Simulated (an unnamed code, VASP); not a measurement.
## Two plane-wave programs on ZrC

The input POSCAR:

```
ZrC
1.0
    0.0000000000      2.5455200000      2.5455200000
    2.5455200000      0.0000000000      2.5455200000
    2.5455200000      2.5455200000      0.0000000000
Zr C
1 1
Direct
    0.5000000000      0.5000000000      0.5000000000
    0.7500000000      0.7500000000      0.7500000000
```

INCAR.step1

```
PREC = Accurate ; ENCUT = 520
ISMEAR = -1 ; SIGMA = 0.05
LREAL = F ; LASPH = T
NELM = 60 ; NBANDS = 15
GGA = PE ; ALGO = Normal
EDIFF = 1E-4 ; LWAVE = T
LCHARG = F
```

File INCAR.step2:

```
PREC = Accurate ; ENCUT = 520
EDIFF = 1E-6 ; ISMEAR = -1
SIGMA = 0.05 ; LREAL = F
LASPH = T ; NELM = 60
ALGO = Normal ; ISIF = 2
LWAVE = F ; LCHARG = T
METAGGA = R2SCAN ; LMIXTAU = T
LELF = T ; LVHAR = T
NBANDS = 15 ; ISTART = 1
```

Contents of KPOINTS:

```
regular mesh
0
Gamma
  5 5 5
```

The input input.yaml:

```yaml
crystal:
  lattice:
    - [0.0, 2.54552, 2.54552]
    - [2.54552, 0.0, 2.54552]
    - [2.54552, 2.54552, 0.0]
  atoms:
    - { symbol: Zr, position: [0.5, 0.5, 0.5] }
    - { symbol: C, position: [0.75, 0.75, 0.75] }
hamiltonian:
  xc: r2scan
  pseudopotentials: { kind: paw }
kpoints:
  mp_grid: { grid: [5, 5, 5] }
scf:
  occupations: { method: fermi_dirac, width: 0.05 }
output:
  forces: true
  stress: true
  eigenvalues: true
```

Alike in both runs: task single point; functional r2SCAN; k mesh 5 × 5 × 5; occupations fermi-dirac, width 0.05 eV; no spin polarisation.

|  | VASP | unnamed code |
| --- | --- | --- |
| version | VASP 6.6.1 | unnamed code |
| potentials or method | VASP PAW PBE potentials, release 64 (Zr_sv, C) | unnamed-code PAW |
| plane-wave cutoff (eV) | 520 | 500 |
| valence electrons in the cell | 16 | 16 |

```csv
,VASP,unnamed code,unnamed code less VASP
gap on the k mesh at the Fermi level (eV),1.02,1.01,-0.009
least direct gap on the mesh (eV),1.02,1.01,-0.009
pressure (GPa),0.3,0.2,-0.08
```

VASP's potentials were made for PBE, not for r2SCAN.

The k mesh is coarse, so the values compare programs but aren't converged. Noted on the unnamed code's run: odd divisions of the mesh miss points on the zone boundary, where band edges often lie, so the gap on the mesh can be too wide.

Run times:

|  | VASP | unnamed code |
| --- | --- | --- |
| wall time | not given | 1 s |
| run on | 1 core | 2 threads |
| processor | Intel Xeon 8259CL | Arm Neoverse V2 |
| launch command | `mpirun -np 1 vasp_std > vasp.out` | `dft run input.yaml --threads 2 --pin off --max-ram 5632MiB --backend cpu --events-out ev --progress --plain --runs-dir out` |

Each run was timed once on a shared host, so it is rough. A run may also have computed things that aren't shown. The unnamed code was a development build.
